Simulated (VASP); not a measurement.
A run of VASP 6.6.1 is set up as follows.

Contents of INCAR:

```
SYSTEM = ZnCd3O4
ALGO = Normal
EDIFF = 1E-6
ENCUT = 700
GGA = PE
GGA_COMPAT = .False.
ISIF = 2
ISMEAR = 0
ISPIN = 2
LASPH = .True.
LCHARG = .True.
LELF = .True.
LORBIT = 11
LREAL = .False.
LVHAR = .True.
LWAVE = .False.
MAGMOM = 0 0 0 0 1 1 1 1
NBANDS = 62
NELM = 200
PREC = Accurate
SIGMA = 0.1
```

Contents of KPOINTS:

```
k-points
0
Gamma
  6 6 2
  0 0 0
```

The input POSCAR:

```
ZnCd3O4
1.0
    3.3252980000      0.0000000000      0.0000000000
    0.0000000000      3.3252980000      0.0000000000
    0.0000000000      0.0000000000      9.2687760000
Zn Cd O
1 3 4
Direct
    0.0000000000      0.0000000000      0.0000000000
    0.5000000000      0.5000000000      0.2415340000
    0.0000000000      0.0000000000      0.5000000000
    0.5000000000      0.5000000000      0.7584660000
    0.0000000000      0.0000000000      0.2318760000
    0.5000000000      0.5000000000      0.5000000000
    0.0000000000      0.0000000000      0.7681240000
    0.5000000000      0.5000000000      0.0000000000
```

Potentials or basis: VASP PAW PBE potentials, release 64 (Zn, Cd_sv_GW, O).

Command:

```sh
$ cat potpaw_PBE.64/Zn/POTCAR potpaw_PBE.64/Cd_sv_GW/POTCAR potpaw_PBE.64/O/POTCAR > POTCAR
$ mpirun -np 1 vasp_std > vasp.out
```

Problem. Estimate the largest force.

Solution. 0.023 eV/Å.

Problem. Estimate the net moment.

Solution. 0.00 μB per cell.

Problem. What does it give for the band gap on the k mesh?

Solution. Zero (filled and empty bands overlap).

Forces in eV/Å, atoms in the order of the input:
```
Zn   0.000  0.000  0.000
Cd   0.000  0.000  0.010
Cd   0.000  0.000  0.000
Cd   0.000  0.000 -0.010
O    0.000  0.000  0.023
O    0.000  0.000  0.000
O    0.000  0.000 -0.023
O    0.000  0.000  0.000
```

Caveat: semilocal functionals underestimate gaps, and a narrow one can read as zero.

The PBE single point behind this (8 atoms in its input) took 6.4 min (wall time) on one MPI rank of Intel Xeon Platinum 8488C (Sapphire Rapids). The host was shared, so the time is rough.
